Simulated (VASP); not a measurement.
# Sn3Se (Fm-3m) in VASP: a series of runs, part 2 of 2

VASP 6.6.1. The steps go on from the part before.

## 3. Single point, revPBE

This run uses another cell than the first one, of 26.91 Å³/atom.

INCAR reads:

```
PREC = Accurate
ENCUT = 500
EDIFF = 1E-6
ISMEAR = -1
SIGMA = 0.1
LREAL = False
LASPH = True
NELM = 120
ALGO = Normal
ISIF = 2
LWAVE = False
LCHARG = False
GGA = RE
NBANDS = 32
GGA_COMPAT = False
```

KPOINTS reads:

```
regular mesh
0
Gamma
  5 5 5
```

POSCAR reads:

```
Sn3Se
1.0
    0.0000000000      3.7754004062      3.7754004062
    3.7754004062      0.0000000000      3.7754004062
    3.7754004062      3.7754004062      0.0000000000
Se Sn
1 3
Direct
    0.0000000000      0.0000000000      0.0000000000
    0.5000000000      0.5000000000      0.5000000000
    0.2500000000      0.2500000000      0.2500000000
    0.7500000000      0.7500000000      0.7500000000
```

Potentials or basis: VASP PAW PBE potentials, release 64 (Se, Sn_d).

Command:

```sh
> cat potpaw_PBE.64/Se/POTCAR potpaw_PBE.64/Sn_d/POTCAR > POTCAR
> mpirun -np 1 vasp_std > vasp.out
```

OUTCAR:

```text
PREC = Accurate
   ENCUT = 500
   EDIFF = 1E-6
   ISMEAR = -1
   LREAL = False
   LASPH = True
   NELM = 120
   ISIF = 2
   GGA = RE

 ion  position               nearest neighbor table
   1  0.000  0.000  0.000-   3 3.27   4 3.27   4 3.27   4 3.27   4 3.27   3 3.27   3 3.27   3 3.27

   2  0.500  0.500  0.500-   3 3.27   4 3.27   3 3.27   3 3.27   3 3.27   4 3.27   4 3.27   4 3.27

   3  0.250  0.250  0.250-   1 3.27   2 3.27   1 3.27   1 3.27   1 3.27   2 3.27   2 3.27   2 3.27

[... 532 lines left out ...]
  FORCE on cell =-STRESS in cart. coord.  units (eV):
  Direction    XX          YY          ZZ          XY          YZ          ZX
  --------------------------------------------------------------------------------------
  -------------------------------------------------------------------------------------
  Total       -0.3279866     -0.3279866     -0.3279866      0.0000000      0.0000000     -0.0000000
  in kB       -4.8825598     -4.8825598     -4.8825598      0.0000000      0.0000000     -0.0000000
  external PRESSURE =      -4.8825598 kB  Pullay stress =       0.0000000 kB

 VOLUME and BASIS-vectors are now :
 -----------------------------------------------------------------------------
  energy-cutoff  :      500.00
  volume of cell :      107.63
      direct lattice vectors                 reciprocal lattice vectors
     0.000000000  3.775400406  3.775400406    -0.132436284  0.132436284  0.132436284
     3.775400406  0.000000000  3.775400406     0.132436284 -0.132436284  0.132436284
     3.775400406  3.775400406  0.000000000     0.132436284  0.132436284 -0.132436284

 POSITION                                       TOTAL-FORCE (eV/Angst)
 -----------------------------------------------------------------------------------
      0.00000      0.00000      0.00000        -0.000000      0.000000     -0.000000
      3.77540      3.77540      3.77540        -0.000000      0.000000     -0.000000
      1.88770      1.88770      1.88770        -0.000000     -0.000000     -0.000000
      5.66310      5.66310      5.66310         0.000000      0.000000      0.000000
 -----------------------------------------------------------------------------------
    total drift:                               -0.000000     -0.000000      0.000000

  FREE ENERGIE OF THE ION-ELECTRON SYSTEM (eV)
  ---------------------------------------------------
  free  energy   TOTEN  =       -13.6602848997 eV

  energy  without entropy=      -13.5653941036  energy(sigma->0) =      -13.61283950
```

It took 37 s on 1 thread of Intel Xeon 8481C, shared host; peak memory 0.24 GiB.

What came out:

* Free energy: -13.6603 eV
* Pressure: -0.5 GPa

Caveat: this odd mesh misses L, so gap, dielectric constants and Born charges aren't listed; the PAW data sets were made with another functional, which shifts forces and pressure a little; spin-orbit coupling is left out, which moves the levels of the heavy elements.

## 4. Single point, revPBE

This run uses another cell than the first one, of 26.37 Å³/atom.

INCAR reads:

```
ALGO = Normal
EDIFF = 1E-6
ENCUT = 500
GGA = RE
GGA_COMPAT = False
ISIF = 2
ISMEAR = -1
LASPH = True
LCHARG = False
LREAL = False
LWAVE = False
NBANDS = 32
NELM = 120
PREC = Accurate
SIGMA = 0.1
```

KPOINTS reads:

```
k-points
0
Gamma
  5 5 5
```

POSCAR reads:

```
Sn3Se
1.0
    0.0000000000      3.7503139484      3.7503139484
    3.7503139484      0.0000000000      3.7503139484
    3.7503139484      3.7503139484      0.0000000000
Se Sn
1 3
Direct
    0.0000000000      0.0000000000      0.0000000000
    0.5000000000      0.5000000000      0.5000000000
    0.2500000000      0.2500000000      0.2500000000
    0.7500000000      0.7500000000      0.7500000000
```

Command:

```sh
> cat potpaw_PBE.64/Se/POTCAR potpaw_PBE.64/Sn_d/POTCAR > POTCAR
> mpirun -np 1 vasp_std > vasp.out
```

Wall time 75 s (1 thread of Intel Xeon 8481C, shared host); peak memory 0.24 GiB.

It converged, with:

```yaml
Free_energy: -13.6602 eV
Pressure: 0.4 GPa
```

Levels at points of the mesh, in eV from the Fermi level:
| k point | band 22 | band 23 | band 24 | band 25 | band 26 | band 27 |
| --- | --- | --- | --- | --- | --- | --- |
| (0.00, 0.00, 0.00) | -2.84 | -1.22 | -1.22 | -1.22 | -0.51 | -0.51 |

Caveat: this odd mesh misses L, so gap, dielectric constants and Born charges aren't listed; the PAW data sets were made with another functional, which shifts forces and pressure a little; spin-orbit coupling is left out, which moves the levels of the heavy elements.

## 5. Summary

| task | cell | pressure (GPa) |
| --- | --- | --- |
| relaxation of cell and atoms | relaxed from a = 5.282 Å, angles 60.0°, 4 atoms | 0.0 |
| single point | a = 5.339 Å, angles 60.0°, 4 atoms | -0.5 |
| single point | a = 5.304 Å, angles 60.0°, 4 atoms | 0.4 |

Alike in all rows: level revPBE; potentials or basis VASP PAW PBE potentials, release 64 (Se, Sn_d); no spin polarisation; k mesh 5 × 5 × 5; cutoff (eV) 500; smearing fermi-dirac 0.1 eV.

Caveats: the PAW data sets were made with another functional, which shifts forces and pressure a little; spin-orbit coupling is left out, which moves the levels of the heavy elements; the highest band is partly filled, so the run has too few bands (at least some runs).

Absolute energies hang on the potentials; compare differences alone.
